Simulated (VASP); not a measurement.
Here is a VASP 6.6.1 calculation.

Contents of INCAR:

```
PREC = Accurate
ENCUT = 500
EDIFF = 1E-6
ISMEAR = -1
SIGMA = 0.1
LREAL = F
LASPH = T
NELM = 120
ALGO = Normal
ISIF = 2
LWAVE = F
LCHARG = F
GGA = PE
NBANDS = 10
GGA_COMPAT = F
```

The input KPOINTS:

```
regular mesh
0
Gamma
  8 8 8
```

POSCAR

```
Rb
1.0
   -2.8359280887      2.8359280887      2.8359280887
    2.8359280887     -2.8359280887      2.8359280887
    2.8359280887      2.8359280887     -2.8359280887
Rb
1
Direct
    0.0000000000      0.0000000000      0.0000000000
```

Potentials or basis: VASP PAW PBE potentials, release 64 (Rb_sv).

Launch:

```bash
$ cat potpaw_PBE.64/Rb_sv/POTCAR > POTCAR
$ mpirun -np 1 vasp_std > vasp.out
```

Q: Predict the pressure.

A: 0.0 GPa.

Q: What does it give for the band gap on the k mesh?

A: Zero (an odd number of electrons rules out a gap without spin polarisation).

Cost: the PBE single point behind this took 22 s of wall time on one MPI rank of Intel Xeon 8481C. The host was shared with other jobs, which can slow a run.
